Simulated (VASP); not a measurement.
Write the native input for VASP 6.6.1 that does the following.

```
Task                   : electric field gradients
Functional             : PBE
Potentials or basis    : VASP PAW PBE potentials, release 64 (Na_pv)
Cutoff                 : 400 eV
k mesh                 : 10 × 10 × 10
Occupations            : fermi-dirac, width 0.03 eV
Spin                   : no spin polarisation
Dipole correction      : no
Further INCAR settings : ALGO = Normal; EDIFF = 1e-08; NBANDS = 14
```

The structure of Na lies in POSCAR:

```
Na
1.0
    0.0000000000      3.7898189235      3.7898189235
    3.7898189235      0.0000000000      3.7898189235
    3.7898189235      3.7898189235      0.0000000000
Na
2
Direct
    0.0000000000      0.0000000000      0.0000000000
    0.2500000000      0.2500000000      0.2500000000
```

This isn't the form of Na at room conditions, which is bcc.

These files were run (other wordings do the same):

INCAR

```
PREC = Accurate
ENCUT = 400
EDIFF = 1E-8
ISMEAR = -1
SIGMA = 0.03
LREAL = False
LASPH = True
NELM = 120
ALGO = Normal
ISIF = 2
LWAVE = False
LCHARG = False
GGA = PE
LEFG = True
NBANDS = 14
GGA_COMPAT = False
```

KPOINTS

```
regular mesh
0
Gamma
  10 10 10
```

Potentials or basis: VASP PAW PBE potentials, release 64 (Na_pv).

The run is started by

```bash
$ cat potpaw_PBE.64/Na_pv/POTCAR > POTCAR
$ mpirun -np 1 vasp_std > vasp.out
```

Results of the run:

```
Pressure                                : -0.1 GPa
Band gap on the k mesh                  : zero (bands 7 and 8 overlap by 0.65 eV)
Largest electric field gradient by atom : under 0.05 V/Å² on every atom
```

Wall time 36 s on 1 thread of Intel Xeon 8481C (shared host), peak memory 0.2 GiB.
